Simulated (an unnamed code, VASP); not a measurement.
# Two plane-wave programs on TaN

```
Ta N
1.0
     2.93800    0.00000    0.00000
    -1.46900    2.54438    0.00000
     0.00000    0.00000    2.88300
Ta N
1 1
Cartesian
  0.0000 1.6963 1.4415
  0.0000 0.0000 0.0000
```

Alike in both runs: task single point; functional LDA; k mesh 18 × 18 × 16; occupations gaussian, width 0.15 eV; no spin polarisation.

|  | VASP | unnamed code |
| --- | --- | --- |
| version | VASP 6.6.1 | unnamed code |
| potentials or method | VASP PAW LDA potentials, release 64 (Ta_sv_GW, N) | scalar-relativistic, plane waves, PAW |
| plane-wave cutoff (eV) | 700 | 650 |
| valence electrons in the cell | 18 | 18 |

|  | VASP | unnamed code | unnamed code less VASP |
| --- | --- | --- | --- |
| gap on the k mesh at the Fermi level (eV) | none | none | - |
| pressure (GPa) | -10.6 | -11.5 | -0.98 |
| traceless stress, the component that is largest in VASP (GPa) | -0.93 | -1.01 | -0.080 |

LDA's correlation is that of Perdew and Zunger in VASP and of Perdew and Wang (1992) in the unnamed code. A gap of «none» marks a metal or a gap that the smearing closes.

Spin-orbit coupling is off throughout.

Run times:

|  | VASP | unnamed code |
| --- | --- | --- |
| wall time | not given | 44 s |
| run on | 1 core | 1 thread |
| processor | AMD EPYC 9R45 (Zen 5) | Intel Xeon at 2.5 GHz (Skylake/Cascade Lake) |
| launch command | `mpirun -np 1 vasp_std > vasp.out` | `dft run input.yaml --threads 1 --pin off --max-ram 2560MiB --backend cpu --events-out ev --progress --plain --runs-dir out` |

Each run was timed once on a shared host, so it is rough. A run may also have computed things that aren't shown. The unnamed code was a development build.
